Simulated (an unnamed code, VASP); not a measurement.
## ZrW11S24: VASP beside the unnamed code

```
CELL_PARAMETERS angstrom
6.36000 0.00000 0.00000
-4.77000 8.26188 0.00000
0.00000 0.00000 12.50000
ATOMIC_POSITIONS crystal
Zr 0.16795 0.22344 0.25000
W 0.16691 0.55887 0.25000
W 0.17135 0.88746 0.25000
W 0.66223 0.21834 0.25000
W 0.67378 0.56071 0.25000
W 0.65885 0.88572 0.25000
W 0.33320 0.11098 0.75000
W 0.33322 0.44429 0.75000
W 0.33322 0.77762 0.75000
W 0.83320 0.11098 0.75000
W 0.83311 0.44421 0.75000
W 0.83322 0.77764 0.75000
S 0.16654 0.22212 0.62449
S 0.16653 0.55536 0.62454
S 0.16667 0.88881 0.62455
S 0.66644 0.22194 0.62448
S 0.66657 0.55544 0.62452
S 0.66654 0.88880 0.62453
S 0.33741 0.10485 0.12203
S 0.34411 0.45785 0.12256
S 0.33067 0.77589 0.12321
S 0.81836 0.10434 0.12252
S 0.83232 0.44285 0.12556
S 0.83772 0.78160 0.12515
S 0.16654 0.22212 0.87551
S 0.16653 0.55536 0.87546
S 0.16667 0.88881 0.87545
S 0.66644 0.22194 0.87552
S 0.66657 0.55544 0.87548
S 0.66654 0.88880 0.87547
S 0.33741 0.10485 0.37797
S 0.34411 0.45785 0.37744
S 0.33067 0.77589 0.37679
S 0.81836 0.10434 0.37748
S 0.83232 0.44285 0.37444
S 0.83772 0.78160 0.37485
```

Alike in both runs: functional PBE; k mesh 4 × 3 × 2; occupations fermi-dirac, width 0.01 eV; no spin polarisation.

The unnamed code relaxed the structure, and its values are those at the end. VASP's run is a single point on that final structure, the one shown.

|  | VASP | unnamed code |
| --- | --- | --- |
| version | VASP 6.6.1 | unnamed code |
| potentials or method | VASP PAW PBE potentials, release 64 (Zr_sv, W_sv, S) | plane-wave PAW, scalar-relativistic |
| plane-wave cutoff (eV) | 520 | 420 |
| valence electrons in the cell | 310 | 310 |

```tsv
	VASP	unnamed code	unnamed code less VASP
pressure (GPa)	3.6	3.6	+0.03
rms of the force components (eV/Å)	0.009	0.009	+0.0002
```

With one functional, cell and mesh, what is left measures potentials, basis and numerics. The unnamed code's warnings: stress scf threshold loose.

Neither program's run includes spin-orbit coupling.

Run times:

- unnamed code: 190 s of wall time on 4 threads of an Intel Xeon Platinum 8488C (Sapphire Rapids), started by `dft run input.yaml --threads 4 --pin off --max-ram 8192MiB --backend cpu --events-out ev --progress --plain --runs-dir out`.

Each time is that of a single run on a shared host, so it is rough. The unnamed code's time covers its whole relaxation, of 4 steps. The unnamed code was a development build.
